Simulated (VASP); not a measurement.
# Nb (Fm-3m) in VASP: settings compared

The runs below take Nb through equation of state, elastic constants, with PBE, PBEsol.

Program: VASP 6.6.1. These are calculated values, not measurements. Logs are shortened: lines on timing, memory, paths and dates and some standing lists are left out, and cuts for length are marked.

## 1. The cell of the first run

The structure is cubic, space group Fm-3m (No. 225). The conventional cell has a = 4.230 Å, b = 4.230 Å, c = 4.230 Å, α = 90.00°, β = 90.00°, γ = 90.00°. Within 3.9 Å of Nb (site symmetry m-3m) lie 12 Nb at 2.99 Å.

This isn't the form of Nb at room conditions, which is bcc.

## 2. Equation of state, PBE

Input file POSCAR.step1:

```
Nb
1.0
    0.0000000000      2.0495452091      2.0495452091
    2.0495452091      0.0000000000      2.0495452091
    2.0495452091      2.0495452091      0.0000000000
Nb
1
Direct
    0.0000000000      0.0000000000      0.0000000000
```

Input file POSCAR.step2:

```
Nb
1.0
    0.0000000000      2.0718246199      2.0718246199
    2.0718246199      0.0000000000      2.0718246199
    2.0718246199      2.0718246199      0.0000000000
Nb
1
Direct
    0.0000000000      0.0000000000      0.0000000000
```

Input file POSCAR.step3:

```
Nb
1.0
    0.0000000000      2.0936349029      2.0936349029
    2.0936349029      0.0000000000      2.0936349029
    2.0936349029      2.0936349029      0.0000000000
Nb
1
Direct
    0.0000000000      0.0000000000      0.0000000000
```

Input file POSCAR.step4:

```
Nb
1.0
    0.0000000000      2.1150000000      2.1150000000
    2.1150000000      0.0000000000      2.1150000000
    2.1150000000      2.1150000000      0.0000000000
Nb
1
Direct
    0.0000000000      0.0000000000      0.0000000000
```

Input file POSCAR.step5:

```
Nb
1.0
    0.0000000000      2.1359419560      2.1359419560
    2.1359419560      0.0000000000      2.1359419560
    2.1359419560      2.1359419560      0.0000000000
Nb
1
Direct
    0.0000000000      0.0000000000      0.0000000000
```

Input file POSCAR.step6:

```
Nb
1.0
    0.0000000000      2.1564811194      2.1564811194
    2.1564811194      0.0000000000      2.1564811194
    2.1564811194      2.1564811194      0.0000000000
Nb
1
Direct
    0.0000000000      0.0000000000      0.0000000000
```

Input file POSCAR.step7:

```
Nb
1.0
    0.0000000000      2.1766363168      2.1766363168
    2.1766363168      0.0000000000      2.1766363168
    2.1766363168      2.1766363168      0.0000000000
Nb
1
Direct
    0.0000000000      0.0000000000      0.0000000000
```

Input file INCAR:

```
  GGA = PE
  ISMEAR = 1
  SIGMA = 0.1
  LWAVE = False
  LCHARG = False
  ISIF = 2
  NSW = 0
  ENCUT = 570
  PREC = Accurate
  LASPH = True
  LREAL = False
  ALGO = Normal
  EDIFF = 1E-7
  NELM = 120
  GGA_COMPAT = False
```

Input file KPOINTS:

```
k-points
0
Gamma
  13 13 13
```

Potentials or basis: VASP PAW PBE potentials, release 64 (Nb_sv_GW).

The run is started by

```
$ cat potpaw_PBE.64/Nb_sv_GW/POTCAR > POTCAR
$ cp POSCAR.step1 POSCAR
$ mpirun -np 1 vasp_std > vasp.out
$ cp POSCAR.step2 POSCAR
$ mpirun -np 1 vasp_std > vasp.out
$ cp POSCAR.step3 POSCAR
$ mpirun -np 1 vasp_std > vasp.out
$ cp POSCAR.step4 POSCAR
$ mpirun -np 1 vasp_std > vasp.out
$ cp POSCAR.step5 POSCAR
$ mpirun -np 1 vasp_std > vasp.out
$ cp POSCAR.step6 POSCAR
$ mpirun -np 1 vasp_std > vasp.out
$ cp POSCAR.step7 POSCAR
$ mpirun -np 1 vasp_std > vasp.out
```

OUTCAR:

```text
GGA = PE
   ISMEAR = 1
   ISIF = 2
   NSW = 0
   ENCUT = 570
   PREC = Accurate
   LASPH = True
   LREAL = False
   EDIFF = 1E-7
   NELM = 120

 Found     84 irreducible k-points:

 Following reciprocal coordinates:
            Coordinates               Weight
  0.000000  0.000000  0.000000      1.000000
  0.076923  0.000000  0.000000      8.000000
  0.153846  0.000000  0.000000      8.000000
  0.230769  0.000000  0.000000      8.000000
  0.307692  0.000000  0.000000      8.000000
  0.384615  0.000000  0.000000      8.000000
   k-points           NKPTS =     84   k-points in BZ     NKDIM =     84   number of bands    NBANDS=     10
   number of dos      NEDOS =    301   number of ions     NIONS =      1
   total plane-waves  NPLWV =  13824
   dimension x,y,z NGX =    24 NGY =   24 NGZ =   24
   dimension x,y,z NGXF=    48 NGYF=   48 NGZF=   48
   ions per type =               1
   NGX,Y,Z   is equivalent  to a cutoff of  12.96, 12.96, 12.96 a.u.
   NGXF,Y,Z  is equivalent  to a cutoff of  25.92, 25.92, 25.92 a.u.
 SYSTEM =  unknown system
   PREC   = accura    normal or accurate (medium, high low for compatibility)
   ISTART =      0    job   : 0-new  1-cont  2-samecut
   ICHARG =      2    charge: 1-file 2-atom 10-const
   ISPIN  =      1    spin polarized calculation?
   LNONCOLLINEAR =      F non collinear calculations
   LSORBIT =      F    spin-orbit coupling
   LASPH  =      T    aspherical Exc in radial PAW
   ENCUT  =  570.0 eV  41.89 Ry    6.47 a.u.   5.99  5.99  5.99*2*pi/ulx,y,z
   NELM   =    120;   NELMIN=  2; NELMDL=  0     # of ELM steps
   EDIFF  = 0.1E-06   stopping-criterion for ELM
   LREAL  =      F    real-space projection
   EDIFFG = 0.1E-05   stopping-criterion for IOM
   NSW    =      0    number of steps for IOM
   IBRION =     -1    ionic relax: 0-MD 1-quasi-New 2-CG
   NFREE  =      0    steps in history (QN), initial steepest desc. (CG)
   ISIF   =      2    stress and relaxation
   ISYM   =      2    0-nonsym 1-usesym 2-fastsym
   POTIM  = 0.5000    time-step for ionic-motion
   TEBEG  =    0.0;   TEEND  =   0.0 temperature during run

   SCALEE = 1.0000    scale energy and forces
   PSTRESS=    0.0 pullay stress
   NELECT =      13.0000    total number of electrons
   NUPDOWN=      -1.0000    fix difference up-down
   EMIN   =  10.00;   EMAX   =-10.00  energy-range for DOS
   EFERMI =   0.00;   METHOD = LEGACY
   ISMEAR =     1;   SIGMA  =   0.10  broadening in eV -4-tet -1-fermi 0-gaus
   EFERMI_NEDOS =   21; number of points for ismear=-14 and -15
   IALGO  =     38    algorithm
   IMIX   =      4    mixing-type and parameters
     AMIX     =   0.40;   BMIX     =  1.00
     AMIX_MAG =   1.60;   BMIX_MAG =  1.00
  volume/ion in A,a.u.               =      20.62       139.18
  Fermi-wavevector in a.u.,A,eV,Ry     =   1.403654  2.652522 26.806806  1.970245
  Thomas-Fermi vector in A             =   2.526294
   LORBIT       =      0    0 simple, 1 ext, 2 COOP (PROOUT), +10 PAW based schemes
   GGA     = PE    functional components
   LHFCALC =     F    Hartree Fock is set to
   AEXX    =    0.0000 exact exchange contribution
   IVDW    =     0    specifies the selected vdW correction
   LEPSILON=     F    determine dielectric tensor
   LRPA    =     F    only Hartree local field effects (RPA)

   CSHIFT  =0.1000    complex shift for real part using Kramers Kronig

   OMEGAMAX=  -1.0    maximum frequency
 non-spin polarized calculation
 Methfessel and Paxton  Order N= 1 SIGMA  =   0.10
  energy-cutoff  :      570.00
  volume of cell :       20.62
 maximum number of plane-waves:       650
   NGX = 11   NGY = 11   NGZ = 11

 number of electron      13.0000002 magnetization

 Free energy of the ion-electron system (eV)
  ---------------------------------------------------
  ext. energy  EPLUGINS =         0.00000000
  ---------------------------------------------------
  free energy    TOTEN  =       -11.07069923 eV

  energy without entropy =      -11.07003724  energy(sigma->0) =      -11.07047857

 E-fermi :   9.2605     XC(G=0): -11.8246

 val. band max:        9.2449816049   @ k =   0.3846   0.1538   0.0769
 cond. band min:       9.2724338852   @ k =   0.4615   0.3077   0.0769
 fundamental gap:      0.0274522803
 Fermi energy:         9.2604608708

 k-point     1 :       0.0000    0.0000    0.0000
  band No.  band energies     occupation
      1     -45.6052      2.00000
      2     -21.1547      2.00000
      3     -21.1547      2.00000
      4     -21.1547      2.00000
      5       3.3581      2.00000
      6       9.4473     -0.02389
      7       9.4473     -0.02389
      8       9.4473     -0.02389
      9      11.7170      0.00000
     10      11.7170      0.00000

 k-point     2 :       0.0769    0.0000    0.0000
  band No.  band energies     occupation
      1     -45.5982      2.00000
      2     -21.2075      2.00000
      3     -21.1616      2.00000
      4     -21.1616      2.00000
      5       3.5553      2.00000
      6       9.3007      0.37607
      7       9.5357     -0.00070
      8       9.5357     -0.00070
      9      11.6446      0.00000
     10      11.6446      0.00000

 k-point     3 :       0.1538    0.0000    0.0000
  band No.  band energies     occupation
      1     -45.5781      2.00000
      2     -21.3516      2.00000
      3     -21.1802      2.00000
      4     -21.1802      2.00000
      5       4.1046      2.00000
      6       8.9676      2.00028
      7       9.7284     -0.00000
      8       9.7284     -0.00000
      9      11.5377      0.00000
     10      11.5377      0.00000

 k-point     4 :       0.2308    0.0000    0.0000
  band No.  band energies     occupation
      1     -45.5489      2.00000
      2     -21.5500      2.00000
      3     -21.2062      2.00000
      4     -21.2062      2.00000
      5       4.8567      2.00000
      6       8.7055      2.00000
      7       9.8008     -0.00000
      8       9.8008     -0.00000
      9      11.6887      0.00000
     10      11.6887      0.00000

 k-point     5 :       0.3077    0.0000    0.0000
  band No.  band energies     occupation
      1     -45.5176      2.00000
      2     -21.7555      2.00000
      3     -21.2334      2.00000
      4     -21.2334      2.00000
      5       5.5021      2.00000
      6       8.8505      2.00000
      7       9.6487     -0.00000
      8       9.6487     -0.00000
      9      12.2227      0.00000
     10      12.2227      0.00000

 k-point     6 :       0.3846    0.0000    0.0000
  band No.  band energies     occupation
      1     -45.4918      2.00000
      2     -21.9223      2.00000
      3     -21.2560      2.00000
      4     -21.2560      2.00000
      5       5.7764      2.00000
      6       9.4424     -0.02738
      7       9.4424     -0.02738
      8       9.5408     -0.00054
      9      12.8886      0.00000
     10      12.8886      0.00000

 [... further k-points ...]

------------------------ aborting loop because EDIFF is reached ----------------------------------------

  FORCE on cell =-STRESS in cart. coord.  units (eV):
  Direction    XX          YY          ZZ          XY          YZ          ZX
  --------------------------------------------------------------------------------------
  -------------------------------------------------------------------------------------
  Total       -1.7643160     -1.7643160     -1.7643160      0.0000000     -0.0000000      0.0000000
  in kB     -137.0564059   -137.0564059   -137.0564059      0.0000000     -0.0000000      0.0000000
  external PRESSURE =    -137.0564059 kB  Pullay stress =       0.0000000 kB

 VOLUME and BASIS-vectors are now :
 -----------------------------------------------------------------------------
  energy-cutoff  :      570.00
  volume of cell :       20.62
      direct lattice vectors                 reciprocal lattice vectors
     0.000000000  2.176636317  2.176636317    -0.229712238  0.229712238  0.229712238
     2.176636317  0.000000000  2.176636317     0.229712238 -0.229712238  0.229712238
     2.176636317  2.176636317  0.000000000     0.229712238  0.229712238 -0.229712238

 POSITION                                       TOTAL-FORCE (eV/Angst)
 -----------------------------------------------------------------------------------
      0.00000      0.00000      0.00000         0.000000      0.000000      0.000000
 -----------------------------------------------------------------------------------
    total drift:                                0.000000      0.000000     -0.000000

  FREE ENERGIE OF THE ION-ELECTRON SYSTEM (eV)
  ---------------------------------------------------
  free  energy   TOTEN  =       -11.0706992336 eV

  energy  without entropy=      -11.0700372412  energy(sigma->0) =      -11.07047857
```

OUTCAR.step1:

```text
GGA = PE
   ISMEAR = 1
   ISIF = 2
   NSW = 0
   ENCUT = 570
   PREC = Accurate
   LASPH = True
[... 193 lines left out ...]
 -----------------------------------------------------------------------------------
      0.00000      0.00000      0.00000         0.000000      0.000000      0.000000
 -----------------------------------------------------------------------------------
    total drift:                                0.000000      0.000000     -0.000000

  FREE ENERGIE OF THE ION-ELECTRON SYSTEM (eV)
  ---------------------------------------------------
  free  energy   TOTEN  =       -11.0721202395 eV

  energy  without entropy=      -11.0718964144  energy(sigma->0) =      -11.07204563
```

Run time: 56 s. Hardware: 1 thread of Intel Xeon Platinum 8481C at 2.70GHz (Sapphire Rapids), shared host; peak memory 0.16 GiB.

What came out:

```
Equilibrium volume                      : 18.79 Å³/atom
Bulk modulus                            : 166 GPa
Pressure derivative of the bulk modulus : 3.9
```

Energy against volume, from the lowest point:
```tsv
volume (Å³/atom)	energy (meV/atom)
17.219	77.96
17.786	29.99
18.354	4.96
18.922	0.00
19.489	12.34
20.057	39.48
20.625	79.38
```

## 3. Elastic constants, PBEsol

Input file INCAR:

```
ALGO = Normal
EDIFF = 1E-8
ENCUT = 600
GGA = PS
IBRION = 6
ISIF = 3
ISMEAR = -1
LASPH = T
LCHARG = F
LREAL = F
LWAVE = F
NBANDS = 12
NELM = 100
NFREE = 2
NSW = 1
POTIM = 0.015
PREC = Accurate
SIGMA = 0.05
```

Input file KPOINTS:

```
k-points
0
Gamma
  10 10 10
```

Input file POSCAR:

```
Nb
1.0
    0.0000000000      2.1150000000      2.1150000000
    2.1150000000      0.0000000000      2.1150000000
    2.1150000000      2.1150000000      0.0000000000
Nb
1
Direct
    0.0000000000      0.0000000000      0.0000000000
```

Potentials or basis: VASP PAW PBE potentials, release 64 (Nb_sv).

The run is started by

```
$ cat potpaw_PBE.64/Nb_sv/POTCAR > POTCAR
$ mpirun -np 1 vasp_std > vasp.out
```

Wall time 12 min (1 thread of Intel Xeon 8259CL, shared host); peak memory 0.26 GiB.

Results (log left out):

| Item | Value |
| --- | --- |
| Elastic constants C11, C12, C44 | -12, 234, -50 GPa |
| Voigt bulk modulus | 152 GPa |

Elastic tensor in Voigt notation (GPa, in the Cartesian axes of the cell as first typed):
```
-12 234 234   0   0   0
234 -12 234   0   0   0
234 234 -12   0   0   0
  0   0   0 -50   0   0
  0   0   0   0 -50   0
  0   0   0   0   0 -50
```

Clamped-ion elastic tensor (GPa):
```
-12 234 234   0   0   0
234 -12 234   0   0   0
234 234 -12   0   0   0
  0   0   0 -50   0   0
  0   0   0   0 -50   0
  0   0   0   0   0 -50
```

Pressure term: the cell is under a tension of 7.2 GPa (a pressure of −7.2 GPa), the mean of the first three numbers on OUTCAR's first "in kB" line. That line isn't among those quoted here. VASP's IBRION = 6 tables leave the pressure out of the nine constants of the upper-left block (C11, C12, …, C33). This is a convention, and it matters only for a stressed cell: the moduli and the test of stability need the slopes of stress against strain, which include it. So 7.2 GPa was taken from those nine, and the others, such as C44, are unchanged. That makes C11 −12 GPa in place of −5, and the Voigt bulk modulus 152 GPa in place of 159.

Caveat: the cell is under stress, which shifts elastic constants; the elastic tensor has a negative eigenvalue, so either the cell is unstable as it stands or the mesh is too thin; the PAW data sets were made with another functional, which shifts forces and pressure a little.

## 4. Elastic constants, PBEsol

Input file INCAR:

```
PREC = Accurate ; ENCUT = 600
EDIFF = 1E-8 ; ISMEAR = -1
SIGMA = 0.05 ; LREAL = False
LASPH = True ; NELM = 100
ALGO = Fast ; ISIF = 3
LWAVE = False ; LCHARG = True
GGA = PS ; NBANDS = 12
IBRION = 6 ; NFREE = 2
POTIM = 0.015 ; NSW = 1
```

Input file KPOINTS:

```
regular mesh
0
Gamma
  8 8 8
```

POSCAR is that of step 3.

The run is started by

```
$ cat potpaw_PBE.64/Nb_sv/POTCAR > POTCAR
$ mpirun -np 1 vasp_std > vasp.out
```

Wall time 12 min (1 thread of AMD EPYC 7R13, shared host); peak memory 0.17 GiB.

Results (log left out):

```
Elastic constants C11, C12, C44 : -27, 233, -54 GPa
Voigt bulk modulus              : 146 GPa
```

Elastic tensor in Voigt notation (GPa, in the Cartesian axes of the cell as first typed):
```
-27 233 233   0   0   0
233 -27 233   0   0   0
233 233 -27   0   0   0
  0   0   0 -54   0   0
  0   0   0   0 -54   0
  0   0   0   0   0 -54
```

Clamped-ion elastic tensor (GPa):
```
-27 233 233   0   0   0
233 -27 233   0   0   0
233 233 -27   0   0   0
  0   0   0 -54   0   0
  0   0   0   0 -54   0
  0   0   0   0   0 -54
```

Pressure term: here the cell is under a tension of 7.5 GPa (a pressure of −7.5 GPa), so 7.5 GPa was taken from the nine constants of the upper-left block (C11, C12, …, C33). That makes C11 −27 GPa in place of −20, and the Voigt bulk modulus 146 GPa in place of 154.

Caveat: the cell is under stress, which shifts elastic constants; the elastic tensor has a negative eigenvalue, so either the cell is unstable as it stands or the mesh is too thin; the PAW data sets were made with another functional, which shifts forces and pressure a little.
